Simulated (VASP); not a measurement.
Input of a VASP 6.6.1 run:

Contents of INCAR:

```
SYSTEM = Be2CdS3
  PREC = Accurate
  ENCUT = 600
  EDIFF = 1E-6
  ISMEAR = 0
  SIGMA = 0.15
  LREAL = .False.
  LASPH = .True.
  NELM = 120
  ALGO = Normal
  ISIF = 2
  LWAVE = .False.
  LCHARG = .False.
  GGA = PE
  NBANDS = 26
  GGA_COMPAT = .False.
```

KPOINTS

```
regular mesh
0
Gamma
  3 3 2
  0 0 0
```

POSCAR

```
Be2CdS3
1.0
    3.8911855643      0.0000000000      0.0000000000
   -1.9455927821      3.3698655495      0.0000000000
    0.0000000000      0.0000000000      9.4251880542
Be Cd S
2 1 3
Direct
    0.3333333333      0.6666666667      0.0000000000
    0.6666666667      0.3333333333      0.0000000000
    0.0000000000      0.0000000000      0.5000000000
    0.0000000000      0.0000000000      0.2397226000
    0.0000000000      0.0000000000      0.7602774000
    0.0000000000      0.0000000000      0.0000000000
```

Potentials or basis: VASP PAW PBE potentials, release 64 (Be, Cd, S).

Command:

```console
$ cat potpaw_PBE.64/Be/POTCAR potpaw_PBE.64/Cd/POTCAR potpaw_PBE.64/S/POTCAR > POTCAR
$ mpirun -np 1 vasp_std > vasp.out
```

Task: Predict the pressure.

Result: 0.4 GPa.

Task: What does it give for the band gap on the k mesh?

Result: Zero (bands 17 and 18 overlap by 2.36 eV).

Forces on the atoms (eV/Å):
```
Be   0.000  0.000  0.000
Be   0.000  0.000  0.000
Cd   0.000  0.000  0.000
S    0.000  0.000 -0.060
S    0.000  0.000  0.060
S    0.000  0.000  0.000
```

Caveat: the k points lie up to 0.62 Å⁻¹ apart, too coarse for converged energies and pressures of a metal.

Timing: the PBE single point behind this (6 atoms in its input) took 24 s of wall time on one MPI rank of Intel Xeon 8481C. The host was shared, so the time is rough.
